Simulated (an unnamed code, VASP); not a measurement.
**Two plane-wave programs on Ta2N**

```
Ta N
1.0
     5.26410    0.00000    0.00000
    -2.63205    4.55884    0.00000
     0.00000    0.00000    4.91260
Ta N
6 3
Direct
  0.66680 0.66680 0.75279
  0.00000 0.33320 0.75279
  0.33320 0.00000 0.75279
  0.33320 0.33320 0.24721
  0.00000 0.66680 0.24721
  0.66680 0.00000 0.24721
  0.66667 0.33333 0.50000
  0.33333 0.66667 0.50000
  0.00000 0.00000 0.00000
```

Alike in both runs: task single point; functional PBEsol; k mesh 12 × 12 × 8; occupations gaussian, width 0.1 eV; no spin polarisation.

|  | VASP | unnamed code |
| --- | --- | --- |
| version | VASP 6.6.1 | unnamed code |
| potentials or method | VASP PAW PBE potentials, release 64 (Ta_pv, N) | scalar-relativistic, plane waves, PAW |
| plane-wave cutoff (eV) | 520 | 420 |
| valence electrons in the cell | 81 | 93 |

|  | VASP | unnamed code | unnamed code less VASP |
| --- | --- | --- | --- |
| gap on the k mesh at the Fermi level (eV) | none | none | - |
| pressure (GPa) | 0.5 | 0.0 | -0.58 |
| rms of the force components (eV/Å) | 0.008 | 0.000 | -0.0076 |

VASP's potentials were made for PBE, not for PBEsol. Atom by atom the forces differ by 0.008 eV/Å (rms over components). A gap of «none» marks a metal or a gap that the smearing closes. The functional is the same, so the differences come from potentials, cutoffs and numerics. VASP's potentials hold 81 valence electrons a cell and the unnamed code's 93, so a difference there can come from the potentials and not from the codes.

Spin-orbit coupling is off throughout.

How long it took:

|  | VASP | unnamed code |
| --- | --- | --- |
| wall time | not given | 13 s |
| run on | 1 core | 2 threads |
| processor | Intel Xeon 8259CL | Intel Xeon 6975P-C (Granite Rapids) |
| launch command | `mpirun -np 1 vasp_std > vasp.out` | `dft run input.yaml --threads 2 --pin off --max-ram 5120MiB --backend cpu --events-out ev --progress --plain --runs-dir out` |

Each time is that of a single run on a shared host, so it is rough. A run may also have computed things that aren't shown. The unnamed code was a development build. These times show the scale of the cost.
